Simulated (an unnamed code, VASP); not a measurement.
One calculation of BeGa2, two programs

```
CELL_PARAMETERS angstrom
4.40381 0.00000 0.00000
-2.20190 3.81381 0.00000
0.00000 0.00000 2.77733
ATOMIC_POSITIONS crystal
Be 0.00000 0.00000 0.00000
Ga 0.33333 0.66667 0.50000
Ga 0.66667 0.33333 0.50000
```

Alike in both runs: functional PBE; k mesh 6 × 6 × 6; occupations gaussian, width 0.1 eV; no spin polarisation.

The unnamed code relaxed the structure, and its values are those at the end. VASP's run is a single point on that final structure, the one shown.

|  | VASP | unnamed code |
| --- | --- | --- |
| version | VASP 6.6.1 | unnamed code |
| potentials or method | VASP PAW PBE potentials, release 64 (Be, Ga_d) | scalar-relativistic, plane waves, PAW |
| plane-wave cutoff (eV) | 520 | 420 |
| valence electrons in the cell | 28 | 28 |

|  | VASP | unnamed code | unnamed code less VASP |
| --- | --- | --- | --- |
| gap on the k mesh at the Fermi level (eV) | none | none | - |
| pressure (GPa) | 0.1 | 0.0 | -0.10 |

A gap of «none» marks a metal or a gap that the smearing closes. The functional is the same, so the differences come from potentials, cutoffs and numerics.

The k mesh is coarse, so the values compare programs but aren't converged.

Run times:

|  | unnamed code | VASP |
| --- | --- | --- |
| wall time | 8.7 s | not given |
| run on | 1 thread | 1 core |
| processor | Arm Neoverse V1 | Intel Xeon 6975P-C (Granite Rapids) |
| launch command | `dft run input.yaml --threads 1 --pin off --max-ram 2560MiB --backend cpu --events-out ev --progress --plain --runs-dir out` | `mpirun -np 1 vasp_std > vasp.out` |

Each time is that of a single run on a shared host, so it is rough. The unnamed code's time covers its whole relaxation, of 5 steps. The unnamed code was a development build.
